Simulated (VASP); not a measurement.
# Mg33S31 (a cell with a defect) in VASP: a series of runs, part 2 of 2

VASP 6.6.1.

## 3. Single point, PBEsol

INCAR reads:

```
PREC = Accurate
ENCUT = 400
EDIFF = 1E-6
ISMEAR = -1
SIGMA = 0.05
LREAL = Auto
LASPH = T
NELM = 120
ALGO = Normal
ISIF = 2
LWAVE = F
LCHARG = F
GGA = PS
ISYM = -1
NBANDS = 164
GGA_COMPAT = F
```

KPOINTS reads:

```
explicit points
1
Reciprocal
  0.25000000   0.25000000   0.25000000 1
```

POSCAR reads:

```
Mg33S31
1.0
   10.3639610000      0.0000000000      0.0000000000
    0.0000000000     10.3639610000      0.0000000000
    0.0000000000      0.0000000000     10.3639610000
S Mg
31 33
Direct
    0.2496400000      0.9994470000      0.0002480000
    0.2500170000      0.9996630000      0.5000920000
    0.2496200000      0.4993630000      0.9983870000
    0.7497070000      0.9996140000      0.0003190000
    0.7498020000      0.9998220000      0.5004140000
    0.7494000000      0.4996820000      0.0005470000
    0.7513410000      0.4999130000      0.5003230000
    0.9978450000      0.2479650000      0.9955360000
    0.9878580000      0.2378700000      0.4955570000
    0.0012370000      0.7480440000      0.0003280000
    0.0090510000      0.7407240000      0.5003890000
    0.4981450000      0.2512370000      0.0003810000
    0.4903060000      0.2594560000      0.5004470000
    0.5011690000      0.7512860000      0.0052750000
    0.5115440000      0.7616680000      0.5051400000
    0.9979680000      0.9947640000      0.2487560000
    0.0013020000      0.9995300000      0.7486170000
    0.9875370000      0.4947000000      0.2382890000
    0.0084680000      0.4996330000      0.7415090000
    0.4980950000      0.9996110000      0.2519850000
    0.5013690000      0.0045070000      0.7519960000
    0.4898730000      0.4996220000      0.2600560000
    0.5116250000      0.5044470000      0.7624470000
    0.2447730000      0.2373560000      0.2381420000
    0.2495700000      0.2583060000      0.7411070000
    0.2495300000      0.7398450000      0.2595450000
    0.2545370000      0.7614950000      0.7622500000
    0.7447560000      0.2480230000      0.2489300000
    0.7496650000      0.2512590000      0.7487050000
    0.7496720000      0.7480520000      0.2520110000
    0.7543710000      0.7512220000      0.7520010000
    0.2539340000      0.4997470000      0.4957880000
    0.9997450000      0.9980120000      0.9984220000
    0.9976920000      0.9923890000      0.4983600000
    0.9971210000      0.4979770000      0.9925820000
    0.9874850000      0.4844020000      0.4853130000
    0.4999940000      0.0016130000      0.0023570000
    0.5024910000      0.0072640000      0.5023660000
    0.5016910000      0.5016980000      0.0080450000
    0.5166200000      0.5156720000      0.5170150000
    0.2480720000      0.2469880000      0.9925900000
    0.2335130000      0.2350290000      0.4852360000
    0.2513220000      0.7518950000      0.0076070000
    0.2644450000      0.7641070000      0.5166710000
    0.7483580000      0.2494710000      0.9990050000
    0.7425520000      0.2478250000      0.4987710000
    0.7512450000      0.7498870000      0.0019490000
    0.7571170000      0.7523640000      0.5022250000
    0.2479740000      0.9915910000      0.2480500000
    0.2518970000      0.0069570000      0.7527090000
    0.2331040000      0.4832910000      0.2329400000
    0.2649620000      0.5151160000      0.7619800000
    0.7482990000      0.9981770000      0.2503810000
    0.7516630000      0.0013350000      0.7505050000
    0.7418990000      0.4979910000      0.2480660000
    0.7570760000      0.5012390000      0.7530820000
    0.9950900000      0.2447590000      0.2454420000
    0.0001740000      0.2498520000      0.7453860000
    0.9997070000      0.7443090000      0.2503500000
    0.0045960000      0.7492300000      0.7498800000
    0.4946750000      0.2498950000      0.2508070000
    0.4995860000      0.2547140000      0.7502820000
    0.4992820000      0.7495420000      0.2554650000
    0.5046600000      0.7546370000      0.7551570000
```

Potentials or basis: VASP PAW PBE potentials, release 64 (S, Mg).

Started as:

```
$ cat potpaw_PBE.64/S/POTCAR potpaw_PBE.64/Mg/POTCAR > POTCAR
$ mpirun -np 1 vasp_std > vasp.out
```

Run time: 7.4 min. Hardware: 1 thread of Intel Xeon Platinum 8375C at 2.90GHz (Ice Lake), shared host; peak memory 0.68 GiB.

Results (log left out):

* Free energy: -280.4989 eV
* Pressure: 1.0 GPa
* Largest force: 0.043 eV/Å
* Band gap on the k mesh: 0.87 eV

Forces in eV/Å, atoms in the order of the input:
```
S    0.005 -0.004  0.006
S   -0.001 -0.007  0.006
S    0.002  0.008  0.002
S    0.004  0.002  0.005
S    0.007  0.011  0.002
S   -0.002 -0.001  0.005
S   -0.010 -0.002  0.000
S    0.017  0.005  0.001
S    0.011  0.011  0.006
S   -0.001  0.001 -0.006
S   -0.021  0.013 -0.005
S    0.003  0.008  0.006
S    0.013 -0.011  0.004
S   -0.002  0.003 -0.005
S   -0.007 -0.003 -0.004
S    0.013  0.000 -0.004
S    0.011  0.002 -0.002
S    0.009  0.008  0.006
S   -0.012 -0.002  0.009
S    0.004  0.004  0.007
S    0.005 -0.002  0.003
S    0.002  0.003 -0.001
S   -0.005 -0.004 -0.006
S    0.014  0.004  0.013
S    0.009 -0.006  0.012
S   -0.002  0.004 -0.005
S   -0.010 -0.010 -0.010
S    0.008  0.008  0.003
S    0.006  0.000  0.006
S   -0.006  0.002 -0.001
S    0.003 -0.002 -0.003
Mg   0.000 -0.010 -0.018
Mg  -0.004 -0.015 -0.002
Mg  -0.017 -0.008  0.011
Mg  -0.010  0.002  0.001
Mg   0.003 -0.020 -0.016
Mg  -0.009  0.001  0.002
Mg  -0.001  0.007 -0.015
Mg   0.014 -0.014 -0.004
Mg   0.033  0.018  0.019
Mg  -0.003 -0.014 -0.004
Mg  -0.012 -0.009 -0.025
Mg   0.001  0.005  0.006
Mg   0.033  0.027  0.008
Mg  -0.027  0.006 -0.018
Mg  -0.012 -0.023  0.001
Mg   0.009 -0.006  0.015
Mg   0.010  0.011 -0.011
Mg   0.000  0.006 -0.020
Mg  -0.017  0.003  0.009
Mg  -0.024 -0.014 -0.020
Mg   0.008  0.011  0.014
Mg  -0.021 -0.018  0.000
Mg   0.001  0.010 -0.002
Mg   0.007  0.002 -0.009
Mg   0.011  0.000  0.004
Mg  -0.010 -0.002  0.002
Mg  -0.011  0.001 -0.008
Mg   0.006 -0.001  0.011
Mg   0.005  0.002  0.009
Mg  -0.013  0.000 -0.001
Mg  -0.007  0.007 -0.005
Mg   0.001 -0.006  0.011
Mg  -0.010 -0.001  0.006
```

Stress tensor (GPa, compression positive):
```
0.98 0.58 0.59
0.58 0.98 0.58
0.59 0.58 0.98
```

Levels at points of the mesh, in eV from the valence-band top:
| k point | band 124 | band 125 | band 126 | band 127 | band 128 | band 129 |
| --- | --- | --- | --- | --- | --- | --- |
| (0.25, 0.25, 0.25) | -2.48 | -1.84 | 0.00 | 0.87 | 0.87 | 1.08 |

Caveat: the PAW data sets were made with another functional, which shifts forces and pressure a little.

## 4. Single point, PBEsol

INCAR reads:

```
PREC = Accurate
ENCUT = 520
EDIFF = 1E-6
ISMEAR = -1
SIGMA = 0.05
LREAL = Auto
LASPH = T
NELM = 60
ALGO = Normal
ISIF = 2
LWAVE = F
LCHARG = F
GGA = PS
ISYM = 0
NBANDS = 164
```

KPOINTS reads:

```
Automatic mesh
0
Gamma
  1 1 1
  0.25 0.25 0.25
```

POSCAR is that of step 3.

Started as:

```
$ cat potpaw_PBE.64/S/POTCAR potpaw_PBE.64/Mg/POTCAR > POTCAR
$ mpirun -np 1 vasp_std > vasp.out
```

Wall time 41 min (1 thread of Oxide Virtual Turin-like, shared host); peak memory 1.2 GiB.

Results (log left out):

```yaml
Free_energy: -280.2520 eV
Pressure: 1.0 GPa
Largest_force: 0.034 eV/Å
Band_gap_on_the_k_mesh: 0.42 eV
```

Forces on the atoms (eV/Å):
```
S    0.004 -0.008  0.004
S    0.000 -0.008  0.005
S    0.004  0.010  0.002
S    0.003  0.000  0.006
S    0.007  0.011  0.003
S   -0.003 -0.001  0.004
S   -0.009 -0.003 -0.002
S    0.013  0.001 -0.021
S    0.017  0.020  0.013
S    0.007 -0.006 -0.006
S   -0.023  0.014 -0.006
S   -0.003  0.015  0.005
S    0.013 -0.014  0.003
S    0.002  0.008  0.017
S   -0.013 -0.004 -0.010
S    0.008 -0.022 -0.006
S    0.018  0.002 -0.009
S    0.010  0.017  0.016
S   -0.012 -0.002  0.009
S   -0.003  0.003  0.015
S    0.008  0.020  0.007
S    0.002  0.003 -0.001
S   -0.015 -0.010 -0.007
S    0.022  0.005  0.018
S    0.011 -0.007  0.013
S   -0.001  0.004 -0.005
S   -0.016 -0.020 -0.015
S   -0.014  0.004 -0.001
S    0.007  0.007 -0.001
S   -0.006 -0.005  0.006
S    0.025  0.001  0.001
Mg   0.002 -0.010 -0.024
Mg  -0.012 -0.009  0.001
Mg  -0.013 -0.026  0.010
Mg  -0.008  0.000 -0.017
Mg   0.003 -0.002 -0.001
Mg   0.000 -0.003 -0.003
Mg  -0.005  0.024 -0.012
Mg   0.009 -0.013  0.013
Mg   0.031  0.003  0.002
Mg  -0.002 -0.006 -0.021
Mg   0.005 -0.005 -0.010
Mg   0.000 -0.002  0.023
Mg   0.017  0.025 -0.005
Mg  -0.023 -0.001 -0.017
Mg  -0.030 -0.015 -0.002
Mg   0.007  0.002  0.013
Mg   0.028  0.003 -0.009
Mg   0.001 -0.010 -0.013
Mg  -0.017  0.021  0.000
Mg  -0.005  0.001 -0.015
Mg  -0.009 -0.004  0.014
Mg  -0.018 -0.015 -0.010
Mg  -0.002  0.008  0.005
Mg  -0.011 -0.001 -0.002
Mg   0.028  0.002 -0.002
Mg  -0.022 -0.011 -0.008
Mg  -0.001  0.011  0.004
Mg   0.016  0.009  0.020
Mg  -0.003 -0.006 -0.001
Mg  -0.007  0.010  0.008
Mg  -0.018 -0.004 -0.015
Mg  -0.009 -0.017  0.000
Mg   0.004  0.008  0.015
```

Stress tensor (GPa, compression positive):
```
1.03 0.90 0.91
0.90 1.03 0.90
0.91 0.90 1.03
```

Levels at points of the mesh, in eV from the valence-band top:
| k point | band 124 | band 125 | band 126 | band 127 | band 128 | band 129 |
| --- | --- | --- | --- | --- | --- | --- |
| (0.25, 0.25, 0.25) | -2.66 | -2.02 | -0.19 | 0.69 | 0.69 | 0.90 |

Caveat: the PAW data sets were made with another functional, which shifts forces and pressure a little.
